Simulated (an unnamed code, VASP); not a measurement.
In2Ge: VASP beside the unnamed code

```
CELL_PARAMETERS angstrom
3.21860 0.00000 0.00000
-1.60930 2.78739 0.00000
0.00000 0.00000 7.88393
ATOMIC_POSITIONS crystal
In 0.33333 0.66667 0.66667
In 0.66667 0.33333 0.33333
Ge 0.00000 0.00000 0.00000
```

Alike in both runs: task single point; functional PBE; k mesh 6 × 6 × 2; occupations gaussian, width 0.1 eV; no spin polarisation.

|  | VASP | unnamed code |
| --- | --- | --- |
| version | VASP 6.6.1 | unnamed code |
| potentials or method | VASP PAW PBE potentials, release 64 (In_d, Ge_d) | scalar-relativistic, plane waves, PAW |
| plane-wave cutoff (eV) | 520 | 420 |
| valence electrons in the cell | 40 | 40 |

|  | VASP | unnamed code | unnamed code less VASP |
| --- | --- | --- | --- |
| gap on the k mesh at the Fermi level (eV) | none | none | - |
| pressure (GPa) | 2.4 | 2.4 | +0.03 |
| traceless stress, the component that is largest in VASP (GPa) | -2.49 | -2.50 | -0.011 |
| rms of the force components (eV/Å) | 0.251 | 0.251 | -0.0003 |

Atom by atom the forces differ by 0.000 eV/Å (rms over components). A gap of «none» marks a metal or a gap that the smearing closes. The functional is the same, so the differences come from potentials, cutoffs and numerics.

The k mesh is coarse, so the values compare programs but aren't converged.

Time and hardware:

- unnamed code: 4.5 s of wall time on 1 thread of an Intel Xeon at 2.5 GHz (Skylake/Cascade Lake), started by `dft run input.yaml --threads 1 --pin off --max-ram 2560MiB --backend cpu --events-out ev --progress --plain --runs-dir out`.

Each run was timed once on a shared host, so it is rough. A time includes anything else that the run computed. The unnamed code was a development build. These times show the scale of the cost.
